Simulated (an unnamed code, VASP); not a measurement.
# Two plane-wave programs on Cd3HgO4

```
Cd Hg O
1.0
     3.39140    0.00000    0.00000
     0.00000    3.39140    0.00000
     0.00000    0.00000    9.67945
Cd Hg O
3 1 4
Direct
  0.00000 0.00000 0.74663
  0.00000 0.00000 0.25337
  0.50000 0.50000 0.50000
  0.50000 0.50000 0.00000
  0.00000 0.00000 0.00000
  0.50000 0.50000 0.25677
  0.00000 0.00000 0.50000
  0.50000 0.50000 0.74323
```

Alike in both runs: functional PBE; k mesh 12 × 12 × 4; occupations fermi-dirac, width 0.15 eV; no spin polarisation.

The unnamed code relaxed the structure, and its values are those at the end. VASP's run is a single point on that final structure, the one shown.

```csv
,VASP,unnamed code
version,VASP 6.6.1,unnamed code
potentials or method,"VASP PAW PBE potentials, release 64 (Cd, Hg, O)","scalar-relativistic, plane waves, PAW"
plane-wave cutoff (eV),600,420
valence electrons in the cell,72,104
```

The unnamed code gave:

```
gap on the k mesh at the Fermi level (eV) : none
pressure (GPa)                            : 0.0
rms of the force components (eV/Å)        : 0.000
```

Q: What did VASP give for the same quantities?

A: gap on the k mesh at the Fermi level (eV): none; pressure (GPa): 0.9; rms of the force components (eV/Å): 0.006.

A gap of «none» marks a metal or a gap that the smearing closes. The functional is the same, so the differences come from potentials, cutoffs and numerics. VASP's potentials hold 72 valence electrons a cell and the unnamed code's 104, so a difference there can come from the potentials and not from the codes.

Spin-orbit coupling is off throughout.

How long it took:

|  | unnamed code | VASP |
| --- | --- | --- |
| wall time | 47 s | not given |
| run on | 4 threads | 1 core |
| processor | Intel Xeon Platinum 8259CL (Skylake/Cascade Lake) | virtual AMD Turin |
| launch command | `dft run input.yaml --threads 4 --pin off --max-ram 8192MiB --backend cpu --events-out ev --progress --plain --runs-dir out` | `mpirun -np 1 vasp_std > vasp.out` |

Each run was timed once on a shared host, so it is rough. The unnamed code's time covers its whole relaxation, of 6 steps. The unnamed code was a development build. These times show the scale of the cost.
